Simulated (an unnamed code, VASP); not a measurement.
## One calculation of Al5Si, two programs

Contents of INCAR:

```
PREC = Accurate ; ENCUT = 520
EDIFF = 1E-6 ; ISMEAR = -1
SIGMA = 0.08 ; LREAL = False
LASPH = True ; NELM = 60
ALGO = Normal ; ISIF = 2
LWAVE = False ; LCHARG = False
LDIPOL = True ; IDIPOL = 3
DIPOL = 0.5 0.5 0.500 ; GGA = PE
NBANDS = 18
```

KPOINTS

```
Automatic mesh
0
Gamma
  14 14 1
```

The input POSCAR:

```
Al5Si
1.0
    2.8574853682      0.0000000000      0.0000000000
    0.0000000000      2.8574853682      0.0000000000
    0.0000000000      0.0000000000     26.1027000000
Al Si
5 1
Direct
    0.2500000000      0.2500000000      0.3046289729
    0.7500000000      0.7500000000      0.3834679539
    0.7500000000      0.7500000000      0.5387405689
    0.2500000000      0.2500000000      0.6165320451
    0.7500000000      0.7500000000      0.6953710288
    0.2500000000      0.2500000000      0.4612594304
```

Input for the unnamed code:

```yaml
crystal:
  lattice:
    - [2.8574853682, 0.0, 0.0]
    - [0.0, 2.8574853682, 0.0]
    - [0.0, 0.0, 26.1027]
  atoms:
    - { symbol: Al, position: [0.25, 0.25, 0.3046289729] }
    - { symbol: Al, position: [0.75, 0.75, 0.3834679539] }
    - { symbol: Si, position: [0.25, 0.25, 0.4612594304] }
    - { symbol: Al, position: [0.75, 0.75, 0.5387405689] }
    - { symbol: Al, position: [0.25, 0.25, 0.6165320451] }
    - { symbol: Al, position: [0.75, 0.75, 0.6953710288] }
kpoints:
  mp_grid: { grid: [14, 14, 1] }
scf:
  occupations: { method: fermi_dirac, width: 0.08 }
hamiltonian:
  xc: pbe
  pseudopotentials: { kind: paw }
output:
  forces: true
  stress: true
  eigenvalues: true
efield:
  axis: 3
  amplitude: 0
  dipole_correction: true
```

Alike in both runs: task single point; functional PBE; k mesh 14 × 14 × 1; occupations fermi-dirac, width 0.08 eV; no spin polarisation.

|  | VASP | unnamed code |
| --- | --- | --- |
| version | VASP 6.6.1 | unnamed code |
| potentials or method | VASP PAW PBE potentials, release 64 (Al, Si) | PAW with the unnamed code's default frozen-core files, scalar-relativistic |
| plane-wave cutoff (eV) | 520 | 420 |
| valence electrons in the cell | 19 | 19 |

```tsv
	VASP	unnamed code	unnamed code less VASP
rms of the force components (eV/Å)	0.084	0.084	-0.0005
```

Cost of the runs:

|  | unnamed code | VASP |
| --- | --- | --- |
| wall time | 5.1 s | not given |
| run on | 2 threads | 1 core |
| processor | Arm Neoverse V1 | AMD EPYC 9R45 (Zen 5) |
| launch command | `dft run input.yaml --threads 2 --pin off --max-ram 4096MiB --backend cpu --events-out ev --progress --plain --runs-dir out` | `mpirun -np 1 vasp_std > vasp.out` |

Each time is that of a single run on a shared host, so it is rough. A time includes anything else that the run computed. The unnamed code was a development build.
